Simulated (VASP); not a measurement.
# Na (Im-3m) in VASP: a series of runs, part 2 of 2

VASP 6.6.1.

## (3) Relaxation of cell and atoms, r2SCAN

This run uses another cell than the first one, of 37.71 Å³/atom.

The input, POSCAR:

```
Na
1.0
   -2.1125000000      2.1125000000      2.1125000000
    2.1125000000     -2.1125000000      2.1125000000
    2.1125000000      2.1125000000     -2.1125000000
Na
1
Direct
    0.0000000000      0.0000000000      0.0000000000
```

The input, INCAR.step1:

```
PREC = Accurate ; ENCUT = 600
ISMEAR = -1 ; SIGMA = 0.1
LREAL = F ; LASPH = T
NELM = 100 ; GGA = PE
ALGO = Normal ; EDIFF = 1E-4
LWAVE = T ; LCHARG = F
```

The input, INCAR.step2:

```
PREC = Accurate ; ENCUT = 600
EDIFF = 1E-6 ; ISMEAR = -1
SIGMA = 0.1 ; LREAL = F
LASPH = T ; NELM = 100
ALGO = Normal ; ISIF = 3
LWAVE = F ; LCHARG = F
METAGGA = R2SCAN ; LMIXTAU = T
IBRION = 2 ; NSW = 80
EDIFFG = -0.01 ; ISTART = 1
```

The input, KPOINTS:

```
Automatic mesh
0
Gamma
  11 11 11
```

Potentials or basis: VASP PAW PBE potentials, release 64 (Na_pv).

The run is started by

```sh
$ cat potpaw_PBE.64/Na_pv/POTCAR > POTCAR
$ cp INCAR.step1 INCAR
$ mpirun -np 1 vasp_std > vasp.out
$ cp INCAR.step2 INCAR
$ mpirun -np 1 vasp_std > vasp.out
```

OUTCAR:

```text
PREC = Accurate
   ENCUT = 600
   EDIFF = 1E-6
   ISMEAR = -1
   LREAL = F
   LASPH = T
   NELM = 100
   ISIF = 3
   METAGGA = R2SCAN
   IBRION = 2
   NSW = 80
   EDIFFG = -0.01
   ISTART = 1

 ion  position               nearest neighbor table
   1  0.000  0.000  0.000-

  LATTYP: Found a body centered cubic cell.
 ALAT       =     4.2250000000

  Lattice vectors:

 A1 = (  -2.1125000000,   2.1125000000,   2.1125000000)
 A2 = (   2.1125000000,  -2.1125000000,   2.1125000000)
 A3 = (   2.1125000000,   2.1125000000,  -2.1125000000)

Analysis of symmetry for initial positions (statically):
=====================================================================
 Subroutine PRICEL returns:
 Original cell was already a primitive cell.

 Routine SETGRP: Setting up the symmetry group for a
 body centered cubic supercell.

 Subroutine GETGRP returns: Found 48 space group operations
 (whereof 48 operations were pure point group operations)
 out of a pool of 48 trial point group operations.

The static configuration has the point symmetry O_h .

Analysis of symmetry for dynamics (positions and initial velocities):
=====================================================================
 Subroutine PRICEL returns:
 Original cell was already a primitive cell.

 Routine SETGRP: Setting up the symmetry group for a
 body centered cubic supercell.

 Subroutine GETGRP returns: Found 48 space group operations
 (whereof 48 operations were pure point group operations)
 out of a pool of 48 trial point group operations.

The dynamic configuration has the point symmetry O_h .

 Subroutine INISYM returns: Found 48 space group operations
 (whereof 48 operations are pure point group operations),
 and found     1 'primitive' translations

----------------------------------------------------------------------------------------

                                     Primitive cell

[... 109 lines left out ...]
  volume/ion in A,a.u.               =      37.71       254.48
  Fermi-wavevector in a.u.,A,eV,Ry     =   0.933879  1.764776 11.866059  0.872131
  Thomas-Fermi vector in A             =   2.060627
   LORBIT       =      0    0 simple, 1 ext, 2 COOP (PROOUT), +10 PAW based schemes
   METAGGA = R2SCAN    functional components
   LHFCALC =     F    Hartree Fock is set to
   AEXX    =    0.0000 exact exchange contribution
   IVDW    =     0    specifies the selected vdW correction
   LEPSILON=     F    determine dielectric tensor
   LRPA    =     F    only Hartree local field effects (RPA)
 conjugate gradient relaxation of ions
 non-spin polarized calculation
  energy-cutoff  :      600.00
  volume of cell :       37.71
 maximum number of plane-waves:      1274
 NGX is ok and might be reduce to    30

 number of electron       6.9999998 magnetization

 Free energy of the ion-electron system (eV)
  ---------------------------------------------------
  ext. energy  EPLUGINS =         0.00000000
  ---------------------------------------------------
  free energy    TOTEN  =        -3.56278746 eV

  energy without entropy =       -3.54957358  energy(sigma->0) =       -3.55618052

 E-fermi :   0.3273     XC(G=0):  -6.8703

 val. band max:        0.2669975904   @ k =  -0.3636   0.4545   0.0909
 cond. band min:       0.4102024308   @ k =   0.1818   0.1818   0.1818
 fundamental gap:      0.1432048403
 Fermi energy:         0.3273122961

 k-point     1 :       0.0000    0.0000    0.0000
  band No.  band energies     occupation
      1     -25.7274      2.00000
      2     -25.7274      2.00000
      3     -25.7271      2.00000
      4      -3.1529      2.00000
      5      12.6069      0.00000
      6      12.6074      0.00000
      7      12.6074      0.00000
[... 221 lines left out ...]
 k-point    24 :       0.3636    0.1818    0.0909
  band No.  band energies     occupation
      1     -25.7549      2.00000
      2     -25.7425      2.00000
      3     -25.7325      2.00000
      4       1.6761      0.00000
      5       2.3429      0.00000
      6       5.1927      0.00000
      7       7.3505      0.00000

 [... further k-points ...]

------------------------ aborting loop because EDIFF is reached ----------------------------------------

  FORCE on cell =-STRESS in cart. coord.  units (eV):
  Direction    XX          YY          ZZ          XY          YZ          ZX
  --------------------------------------------------------------------------------------
  -------------------------------------------------------------------------------------
  Total        0.0070037      0.0070037      0.0070037     -0.0000000      0.0000000     -0.0000000
  in kB        0.2975710      0.2975710      0.2975710     -0.0000000      0.0000000     -0.0000000
  external PRESSURE =       0.2975710 kB  Pullay stress =       0.0000000 kB

 VOLUME and BASIS-vectors are now :
 -----------------------------------------------------------------------------
  energy-cutoff  :      600.00
  volume of cell :       37.71
      direct lattice vectors                 reciprocal lattice vectors
    -2.112500000  2.112500000  2.112500000     0.000000000  0.236686391  0.236686391
     2.112500000 -2.112500000  2.112500000     0.236686391  0.000000000  0.236686391
     2.112500000  2.112500000 -2.112500000     0.236686391  0.236686391  0.000000000

 POSITION                                       TOTAL-FORCE (eV/Angst)
 -----------------------------------------------------------------------------------
      0.00000      0.00000      0.00000         0.000000     -0.000000      0.000000
 -----------------------------------------------------------------------------------
    total drift:                               -0.000000     -0.000000      0.000000

  FREE ENERGIE OF THE ION-ELECTRON SYSTEM (eV)
  ---------------------------------------------------
  free  energy   TOTEN  =        -3.5627874650 eV

  energy  without entropy=       -3.5495735830  energy(sigma->0) =       -3.55618052

 reached required accuracy - stopping structural energy minimisation
```

OUTCAR.step1:

```text
PREC = Accurate
   ENCUT = 600
   ISMEAR = -1
   LREAL = F
   LASPH = T
   NELM = 100
[... 454 lines left out ...]

 POSITION                                       TOTAL-FORCE (eV/Angst)
 -----------------------------------------------------------------------------------
      0.00000      0.00000      0.00000        -0.000000     -0.000000     -0.000000
 -----------------------------------------------------------------------------------
    total drift:                               -0.000000     -0.000000      0.000000

  FREE ENERGIE OF THE ION-ELECTRON SYSTEM (eV)
  ---------------------------------------------------
  free  energy   TOTEN  =        -1.3199840397 eV

  energy  without entropy=       -1.3059169315  energy(sigma->0) =       -1.31295049
```

Wall time 2.7 min (1 thread of AMD EPYC 7R13, shared host); peak memory 0.14 GiB.

Results:

```yaml
Free_energy: -3.5628 eV
Pressure_after_relaxing: 0.0 GPa
Band_gap_on_the_k_mesh: zero (an odd number of electrons rules out a gap without spin polarisation)
```

Final structure:
```
CELL_PARAMETERS angstrom
-2.11250 2.11250 2.11250
2.11250 -2.11250 2.11250
2.11250 2.11250 -2.11250
ATOMIC_POSITIONS crystal
Na 0.00000 0.00000 0.00000
```

Caveat: the PAW data sets were made with another functional, which shifts forces and pressure a little.

## (4) Single point, r2SCAN, non-collinear spin, zero start, spin-orbit coupling

This run uses another cell than the first one, of 37.71 Å³/atom.

POSCAR is that of step 3.

The input, INCAR.step1:

```
SYSTEM = Na
  PREC = Accurate
  ENCUT = 520
  ISMEAR = -1
  SIGMA = 0.1
  LREAL = .FALSE.
  LASPH = .TRUE.
  NELM = 150
  MAGMOM = 0 0 0
  LSORBIT = .TRUE.
  GGA_COMPAT = .FALSE.
  NBANDS = 18
  GGA = PE
  ALGO = Normal
  EDIFF = 1E-4
  LWAVE = .TRUE.
  LCHARG = .FALSE.
```

The input, INCAR.step2:

```
SYSTEM = Na
  PREC = Accurate
  ENCUT = 520
  EDIFF = 1E-6
  ISMEAR = -1
  SIGMA = 0.1
  LREAL = .FALSE.
  LASPH = .TRUE.
  NELM = 150
  ALGO = Normal
  ISIF = 2
  LWAVE = .FALSE.
  LCHARG = .FALSE.
  MAGMOM = 0 0 0
  LORBIT = 11
  LSORBIT = .TRUE.
  GGA_COMPAT = .FALSE.
  LORBMOM = .TRUE.
  METAGGA = R2SCAN
  LMIXTAU = .TRUE.
  NBANDS = 18
  ISTART = 1
```

The input, KPOINTS:

```
regular mesh
0
G
  11 11 11
  0 0 0
```

Potentials or basis: VASP PAW PBE potentials, release 64 (Na_pv).

The run is started by

```sh
$ cat potpaw_PBE.64/Na_pv/POTCAR > POTCAR
$ cp INCAR.step1 INCAR
$ mpirun -np 1 vasp_ncl > vasp.out
$ cp INCAR.step2 INCAR
$ mpirun -np 1 vasp_ncl > vasp.out
```

OUTCAR:

```text
SYSTEM = Na
   PREC = Accurate
   ENCUT = 520
   EDIFF = 1E-6
   ISMEAR = -1
   LREAL = .FALSE.
   LASPH = .TRUE.
   NELM = 150
   ISIF = 2
   LORBIT = 11
   LSORBIT = .TRUE.
   METAGGA = R2SCAN
   ISTART = 1

 ion  position               nearest neighbor table
   1  0.000  0.000  0.000-

  LATTYP: Found a body centered cubic cell.
 ALAT       =     4.2250000000

  Lattice vectors:

 A1 = (  -2.1125000000,   2.1125000000,   2.1125000000)
 A2 = (   2.1125000000,  -2.1125000000,   2.1125000000)
 A3 = (   2.1125000000,   2.1125000000,  -2.1125000000)

Analysis of symmetry for initial positions (statically):
=====================================================================
 Subroutine PRICEL returns:
 Original cell was already a primitive cell.

 Routine SETGRP: Setting up the symmetry group for a
 body centered cubic supercell.

 Subroutine GETGRP returns: Found 48 space group operations
 (whereof 48 operations were pure point group operations)
 out of a pool of 48 trial point group operations.

The static configuration has the point symmetry O_h .

Analysis of symmetry for dynamics (positions and initial velocities):
=====================================================================
 Subroutine PRICEL returns:
 Original cell was already a primitive cell.

 Routine SETGRP: Setting up the symmetry group for a
 body centered cubic supercell.

 Subroutine GETGRP returns: Found 48 space group operations
 (whereof 48 operations were pure point group operations)
 out of a pool of 48 trial point group operations.

The dynamic configuration has the point symmetry O_h .

Analysis of structural, dynamic, and magnetic symmetry:
=====================================================================
[... 673 lines left out ...]
  --------------------------------------------------------------------------------------
  -------------------------------------------------------------------------------------
  Total        0.0202627      0.0202627      0.0202627      0.0000000     -0.0000000      0.0000000
  in kB        0.8609091      0.8609091      0.8609091      0.0000000     -0.0000000      0.0000000
  external PRESSURE =       0.8609091 kB  Pullay stress =       0.0000000 kB

 VOLUME and BASIS-vectors are now :
 -----------------------------------------------------------------------------
  energy-cutoff  :      520.00
  volume of cell :       37.71
      direct lattice vectors                 reciprocal lattice vectors
    -2.112500000  2.112500000  2.112500000     0.000000000  0.236686391  0.236686391
     2.112500000 -2.112500000  2.112500000     0.236686391  0.000000000  0.236686391
     2.112500000  2.112500000 -2.112500000     0.236686391  0.236686391  0.000000000

 POSITION                                       TOTAL-FORCE (eV/Angst)
 -----------------------------------------------------------------------------------
      0.00000      0.00000      0.00000        -0.000000      0.000000     -0.000000
 -----------------------------------------------------------------------------------
    total drift:                                0.000000     -0.000000      0.000000

  FREE ENERGIE OF THE ION-ELECTRON SYSTEM (eV)
  ---------------------------------------------------
  free  energy   TOTEN  =        -3.5640530772 eV

  energy  without entropy=       -3.5508374297  energy(sigma->0) =       -3.55744525

 orbital moment (x)

 # of ion     p       tot
 --------------------------------
  1        -0.000  -0.000
 --------------------------------
           -0.000  -0.000

 orbital moment (y)

 # of ion     p       tot
 --------------------------------
  1         0.000   0.000
 --------------------------------
            0.000   0.000

 orbital moment (z)

 # of ion     p       tot
 --------------------------------
  1         0.000   0.000
 --------------------------------
            0.000   0.000

 Spin-Orbit-Coupling matrix elements

 Ion:    1  E_soc:     -0.0006866
 l=   1
     0.0000000    -0.0001144    -0.0001144
    -0.0001144     0.0000000    -0.0001144
    -0.0001144    -0.0001144     0.0000000
 l=   2
     0.0000000     0.0000000     0.0000000     0.0000000     0.0000000
     0.0000000     0.0000000     0.0000000     0.0000000     0.0000000
     0.0000000     0.0000000     0.0000000     0.0000000     0.0000000
     0.0000000     0.0000000     0.0000000     0.0000000     0.0000000
     0.0000000     0.0000000     0.0000000     0.0000000     0.0000000
 l=   3
     0.0000000     0.0000000     0.0000000     0.0000000     0.0000000     0.0000000     0.0000000
     0.0000000     0.0000000     0.0000000     0.0000000     0.0000000     0.0000000     0.0000000
     0.0000000     0.0000000     0.0000000     0.0000000     0.0000000     0.0000000     0.0000000
     0.0000000     0.0000000     0.0000000     0.0000000     0.0000000     0.0000000     0.0000000
     0.0000000     0.0000000     0.0000000     0.0000000     0.0000000     0.0000000     0.0000000
     0.0000000     0.0000000     0.0000000     0.0000000     0.0000000     0.0000000     0.0000000
     0.0000000     0.0000000     0.0000000     0.0000000     0.0000000     0.0000000     0.0000000

 total charge

# of ion       s       p       d       tot
------------------------------------------
    1        0.085   5.969   0.000   6.054

 magnetization (x)

# of ion       s       p       d       tot
------------------------------------------
    1       -0.000  -0.000   0.000  -0.000

 magnetization (y)

# of ion       s       p       d       tot
------------------------------------------
    1        0.000   0.000   0.000   0.000

 magnetization (z)

# of ion       s       p       d       tot
------------------------------------------
    1       -0.000  -0.000   0.000  -0.000
```

OUTCAR.step1:

```text
SYSTEM = Na
   PREC = Accurate
   ENCUT = 520
   ISMEAR = -1
   LREAL = .FALSE.
   LASPH = .TRUE.
[... 764 lines left out ...]
     0.0000000     0.0000000     0.0000000     0.0000000     0.0000000     0.0000000     0.0000000
     0.0000000     0.0000000     0.0000000     0.0000000     0.0000000     0.0000000     0.0000000
     0.0000000     0.0000000     0.0000000     0.0000000     0.0000000     0.0000000     0.0000000
     0.0000000     0.0000000     0.0000000     0.0000000     0.0000000     0.0000000     0.0000000
     0.0000000     0.0000000     0.0000000     0.0000000     0.0000000     0.0000000     0.0000000
     0.0000000     0.0000000     0.0000000     0.0000000     0.0000000     0.0000000     0.0000000

=======================================================================

 ========================================================
```

Wall time 19 min (1 thread of AMD EPYC 7R13, shared host); peak memory 0.27 GiB.

Results:

```yaml
Free_energy: -3.5641 eV
Pressure: 0.1 GPa
Net_moment: 0.00 μB per cell
Valence_electrons_inside_the_program's_atomic_spheres: Na 6.05
```

Moments on the atoms (μB; x, y, z):
```
Na  0.00 0.00 0.00
```

Caveat: the PAW data sets were made with another functional, which shifts forces and pressure a little.

## (5) Single point, r2SCAN

This run uses another cell than the first one, of 37.71 Å³/atom.

POSCAR is that of step 4.

The input, INCAR.step1:

```
  PREC = Accurate
  ENCUT = 550
  ISMEAR = -1
  SIGMA = 0.1
  LREAL = F
  LASPH = T
  NELM = 120
  NBANDS = 10
  GGA = PE
  ALGO = Normal
  EDIFF = 1E-5
  LWAVE = T
  LCHARG = F
  GGA_COMPAT = F
```

The input, INCAR.step2:

```
  PREC = Accurate
  ENCUT = 550
  EDIFF = 1E-6
  ISMEAR = -1
  SIGMA = 0.1
  LREAL = F
  LASPH = T
  NELM = 120
  ALGO = Normal
  ISIF = 2
  LWAVE = F
  LCHARG = F
  METAGGA = R2SCAN
  LMIXTAU = T
  NBANDS = 10
  ISTART = 1
  GGA_COMPAT = F
```

The input, KPOINTS:

```
Automatic mesh
0
Gamma
  6 6 6
```

The run is started by

```sh
$ cat potpaw_PBE.64/Na_pv/POTCAR > POTCAR
$ cp INCAR.step1 INCAR
$ mpirun -np 1 vasp_std > vasp.out
$ cp INCAR.step2 INCAR
$ mpirun -np 1 vasp_std > vasp.out
```

Wall time 33 s (1 thread of Intel Xeon (Emerald Rapids), shared host); peak memory 0.15 GiB.

It converged, with:

| Item | Value |
| --- | --- |
| Free energy | -3.5406 eV |
| Pressure | 0.2 GPa |
| Band gap on the k mesh | zero (an odd number of electrons rules out a gap without spin polarisation) |

Levels at points of the mesh, in eV from the Fermi level:
| k point | band 1 | band 2 | band 3 | band 4 | band 5 | band 6 | band 7 | band 8 |
| --- | --- | --- | --- | --- | --- | --- | --- | --- |
| (0.00, 0.00, 0.00) | -26.04 | -26.04 | -26.04 | -3.47 | 12.30 | 12.30 | 12.30 | 13.50 |
| (0.50, 0.00, 0.00) | -26.08 | -26.05 | -26.04 | 0.70 | 1.40 | 8.58 | 9.90 | 9.91 |
| (0.50, 0.50, 0.50) | -26.07 | -26.07 | -26.07 | 4.66 | 4.66 | 5.23 | 5.23 | 5.23 |

Caveat: the PAW data sets were made with another functional, which shifts forces and pressure a little.

## (6) Single point, r2SCAN0

This run uses another cell than the first one, of 37.71 Å³/atom.

POSCAR is that of step 5.

The input, INCAR.step1:

```
SYSTEM = Na
PREC = Accurate ; ENCUT = 440
EDIFF = 1E-5 ; ISMEAR = -1
SIGMA = 0.1 ; LREAL = .False.
LASPH = .True. ; NELM = 120
ALGO = Normal ; ISIF = 2
LWAVE = .True. ; LCHARG = .False.
GGA = PE ; NBANDS = 10
GGA_COMPAT = .False.
```

The input, INCAR.step2:

```
SYSTEM = Na
PREC = Accurate ; ENCUT = 440
EDIFF = 1E-6 ; ISMEAR = -1
SIGMA = 0.1 ; LREAL = .False.
LASPH = .True. ; NELM = 120
ALGO = Normal ; ISIF = 2
LWAVE = .False. ; LCHARG = .False.
METAGGA = R2SCAN ; LHFCALC = .True.
AEXX = 0.25 ; LMIXTAU = .True.
PRECFOCK = Normal ; ISTART = 1
NBANDS = 10 ; GGA_COMPAT = .False.
```

The input, KPOINTS:

```
regular mesh
0
Gamma
  6 6 6
  0 0 0
```

Potentials or basis: VASP PAW PBE potentials, release 64 (Na_pv).

The run is started by

```sh
$ cat potpaw_PBE.64/Na_pv/POTCAR > POTCAR
$ cp INCAR.step1 INCAR
$ mpirun -np 1 vasp_std > vasp.out
$ cp INCAR.step2 INCAR
$ mpirun -np 1 vasp_std > vasp.out
```

Run time: 10 min. Hardware: 1 thread of Intel Xeon (Emerald Rapids), shared host; peak memory 0.16 GiB.

The run converged. Its results:

```
Free energy            : -3.2389 eV
Pressure               : 0.1 GPa
Band gap on the k mesh : zero (an odd number of electrons rules out a gap without spin polarisation)
```

Levels at points of the mesh, in eV from the Fermi level:
| k point | band 1 | band 2 | band 3 | band 4 | band 5 | band 6 | band 7 | band 8 |
| --- | --- | --- | --- | --- | --- | --- | --- | --- |
| (0.00, 0.00, 0.00) | -29.19 | -29.19 | -29.19 | -4.43 | 12.86 | 12.86 | 12.86 | 13.93 |
| (0.50, 0.00, 0.00) | -29.22 | -29.20 | -29.19 | 1.04 | 1.74 | 9.18 | 10.37 | 10.39 |
| (0.50, 0.50, 0.50) | -29.22 | -29.22 | -29.22 | 5.29 | 5.29 | 5.76 | 5.76 | 5.76 |

Caveat: the PAW data sets were made with another functional, which shifts forces and pressure a little.

## (7) Overview

| task | level | spin | cell | k mesh | cutoff (eV) | grid for exact exchange (PRECFOCK) | share of exact exchange | gap on the mesh (eV) | pressure (GPa) |
| --- | --- | --- | --- | --- | --- | --- | --- | --- | --- |
| single point | r2SCAN | off | a = 3.800 Å, angles 109.5°, 1 atom | 17 × 17 × 17 | 520 | - | - | none | -0.7 |
| relaxation of cell and atoms | r2SCAN | off | relaxed from a = 3.659 Å, angles 109.5°, 1 atom | 11 × 11 × 11 | 600 | - | - | none | 0.0 |
| single point | r2SCAN | non-collinear, zero start, SOC | a = 3.659 Å, angles 109.5°, 1 atom | 11 × 11 × 11 | 520 | - | - | - | 0.1 |
| single point | r2SCAN | off | a = 3.659 Å, angles 109.5°, 1 atom | 6 × 6 × 6 | 550 | - | - | none | 0.2 |
| single point | r2SCAN0 | off | a = 3.659 Å, angles 109.5°, 1 atom | 6 × 6 × 6 | 440 | Normal | 0.25 | none | 0.1 |

Alike in all rows: potentials or basis VASP PAW PBE potentials, release 64 (Na_pv); smearing fermi-dirac 0.1 eV.

Caveats: the PAW data sets were made with another functional, which shifts forces and pressure a little.

Absolute energies hang on the potentials; compare differences alone.

The gap in the log of VASP goes by the Fermi energy; the results here count the filled bands.